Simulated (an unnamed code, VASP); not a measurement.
Two plane-wave programs on YC3N3

```
Y C N
1.0
     0.00000    6.05193    6.05193
     6.05193    0.00000    6.05193
     6.05193    6.05193    0.00000
Y C N
2 6 6
Direct
  0.00000 0.00000 0.00000
  0.50000 0.50000 0.50000
  0.79236 0.20764 0.20764
  0.20764 0.79236 0.20764
  0.20764 0.20764 0.79236
  0.20764 0.79236 0.79236
  0.79236 0.20764 0.79236
  0.79236 0.79236 0.20764
  0.69586 0.30414 0.30414
  0.30414 0.69586 0.30414
  0.30414 0.30414 0.69586
  0.30414 0.69586 0.69586
  0.69586 0.30414 0.69586
  0.69586 0.69586 0.30414
```

Alike in both runs: functional PBE; k mesh 4 × 4 × 4; occupations gaussian, width 0.02 eV; no spin polarisation.

The unnamed code relaxed the structure, and its values are those at the end. VASP's run is a single point on that final structure, the one shown.

```csv
,VASP,unnamed code
version,VASP 6.6.1,unnamed code
potentials or method,"VASP PAW PBE potentials, release 64 (Y_sv, C_h, N_h)","scalar-relativistic, plane waves, PAW"
plane-wave cutoff (eV),1330,420
valence electrons in the cell,76,76
```

The unnamed code gave:

| Quantity | Value |
| --- | --- |
| gap on the k mesh at the Fermi level (eV) | 4.26 |
| least direct gap on the mesh (eV) | 4.26 |
| pressure (GPa) | 0.0 |
| rms of the force components (eV/Å) | 0.001 |

Question: Estimate VASP's values.

Answer: gap on the k mesh at the Fermi level (eV): 4.25; least direct gap on the mesh (eV): 4.26; pressure (GPa): 0.0; rms of the force components (eV/Å): 0.012.

With one functional, cell and mesh, what is left measures potentials, basis and numerics. The unnamed code's warnings: xc potential rough in thin density.

Run times:

|  | unnamed code | VASP |
| --- | --- | --- |
| wall time | 47 s | not given |
| run on | 1 thread | 1 core |
| processor | Intel Xeon Platinum 8488C (Sapphire Rapids) | Intel Xeon Platinum 8488C (Sapphire Rapids) |
| launch command | `dft run input.yaml --threads 1 --pin off --max-ram 2560MiB --backend cpu --events-out ev --progress --plain --runs-dir out` | `mpirun -np 1 vasp_std > vasp.out` |

Each run was timed once on a shared host, so it is rough. The unnamed code's time covers its whole relaxation, of 4 steps. The unnamed code was a development build.
